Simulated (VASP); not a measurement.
A run of VASP 6.6.1 is set up as follows.

File INCAR:

```
SYSTEM = LaH3
ALGO = Normal
EDIFF = 1E-6
ENCUT = 500
GGA = PS
GGA_COMPAT = .FALSE.
ISIF = 2
ISMEAR = -1
LASPH = .TRUE.
LCHARG = .TRUE.
LELF = .TRUE.
LMAXMIX = 6
LREAL = .FALSE.
LVHAR = .TRUE.
LWAVE = .FALSE.
NBANDS = 15
NELM = 200
PREC = Accurate
SIGMA = 0.05
```

The input KPOINTS:

```
k-points
0
G
  13 13 13
  0 0 0
```

Contents of POSCAR:

```
LaH3
1.0
    3.4816088265      0.0000000000      0.0000000000
    0.0000000000      3.4816088265      0.0000000000
    0.0000000000      0.0000000000      3.4816088265
La H
1 3
Direct
    0.0000000000      0.0000000000      0.0000000000
    0.0000000000      0.5000000000      0.5000000000
    0.5000000000      0.0000000000      0.5000000000
    0.5000000000      0.5000000000      0.0000000000
```

Potentials or basis: VASP PAW PBE potentials, release 64 (La, H).

Launch:

```bash
$ cat potpaw_PBE.64/La/POTCAR potpaw_PBE.64/H/POTCAR > POTCAR
$ mpirun -np 1 vasp_std > vasp.out
```

Task: Predict the band gap on the k mesh.

Result: 1.13 eV.

Task: Estimate the pressure.

Result: -0.2 GPa.

Caveat: the PAW data sets were made with another functional, which shifts forces and pressure a little; spin-orbit coupling is left out, which moves the levels of the heavy elements; an odd mesh through Γ misses points on the zone boundary, where band edges can lie.

Time and hardware: the PBEsol single point behind this (4 atoms in its input) took 36 s (wall time) on one MPI rank of Intel Xeon (Emerald Rapids). The host was shared with other jobs, which can slow a run.
